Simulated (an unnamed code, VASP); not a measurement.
ZrAl2N3: VASP beside the unnamed code

File INCAR:

```
SYSTEM = ZrAl2N3
  ALGO = Normal
  EDIFF = 1E-7
  EDIFFG = -0.01
  ENCUT = 600
  GGA = PE
  IBRION = 2
  ISIF = 3
  ISMEAR = 0
  LASPH = .True.
  LCHARG = .False.
  LREAL = .False.
  LWAVE = .False.
  NELM = 60
  NSW = 100
  PREC = Accurate
  SIGMA = 0.1
```

KPOINTS

```
k-points
0
Gamma
  12 12 6
  0 0 0
```

File POSCAR:

```
ZrAl2N3
1.0
    3.2551487178      0.0000000000      0.0000000000
   -1.6275743589      2.8190414827      0.0000000000
    0.0000000000      0.0000000000      8.0692830311
Zr Al N
1 2 3
Direct
    0.3333333333      0.6666666667      0.6725487166
    0.0000000000      0.0000000000      0.0095256678
    0.6666666667      0.3333333333      0.3182837256
    0.3333333333      0.6666666667      0.9433976497
    0.6666666667      0.3333333333      0.5574394296
    0.0000000000      0.0000000000      0.2488048107
```

Input for the unnamed code:

```yaml
crystal:
  lattice:
    - [3.2551487178, 0.0, 0.0]
    - [-1.6275743589, 2.8190414827, 0.0]
    - [0.0, 0.0, 8.0692830311]
  atoms:
    - { symbol: Zr, position: [0.3333333333, 0.6666666667, 0.6725487166] }
    - { symbol: Al, position: [0.0, 0.0, 0.0095256678] }
    - { symbol: Al, position: [0.6666666667, 0.3333333333, 0.3182837256] }
    - { symbol: "N", position: [0.3333333333, 0.6666666667, 0.9433976497] }
    - { symbol: "N", position: [0.6666666667, 0.3333333333, 0.5574394296] }
    - { symbol: "N", position: [0.0, 0.0, 0.2488048107] }
basis:
  ecutwfc: 420
kpoints:
  mp_grid: { grid: [12, 12, 6] }
hamiltonian:
  xc: pbe
scf:
  occupations: { method: gaussian, width: 0.1 }
output:
  forces: true
  stress: true
  eigenvalues: true
  write_density: true
  write_potential: true
  elf: true
  volumetric_format: npy
relax:
  adjacent_minimum: "off"
  f_tol: 0.01
  max_steps: 80
  cell: { stress_tol: 0.05 }
```

Alike in both runs: task relaxation of cell and atoms; functional PBE; k mesh 12 × 12 × 6; occupations gaussian, width 0.1 eV; no spin polarisation.

|  | VASP | unnamed code |
| --- | --- | --- |
| version | VASP 6.6.1 | unnamed code |
| potentials or method | VASP PAW PBE potentials, release 64 (Zr_sv, Al, N) | scalar-relativistic, plane waves, PAW |
| plane-wave cutoff (eV) | 600 | 420 |
| valence electrons in the cell | 33 | 33 |

VASP gave:

```
gap on the k mesh at the Fermi level, each at its own relaxed structure (eV)  : none
relaxed volume (Å³/atom)                                                      : 12.30
relaxed length of the cell vector where the two differ most in proportion (Å) : 3.248
```

Q: Which values does the unnamed code return?

A: gap on the k mesh at the Fermi level, each at its own relaxed structure (eV): none; relaxed volume (Å³/atom): 12.31; relaxed length of the cell vector where the two differ most in proportion (Å): 3.250.

A gap of «none» marks a metal or a gap that the smearing closes.

How long it took:

- unnamed code: 71 s of wall time on 1 thread of an Intel Xeon Platinum 8259CL (Skylake/Cascade Lake), started by `dft run input.yaml --threads 1 --pin off --max-ram 2560MiB --backend cpu --events-out ev --progress --plain --runs-dir out`.

Each time is that of a single run on a shared host, so it is rough. The unnamed code's time covers its whole relaxation, of 4 steps. The unnamed code was a development build.
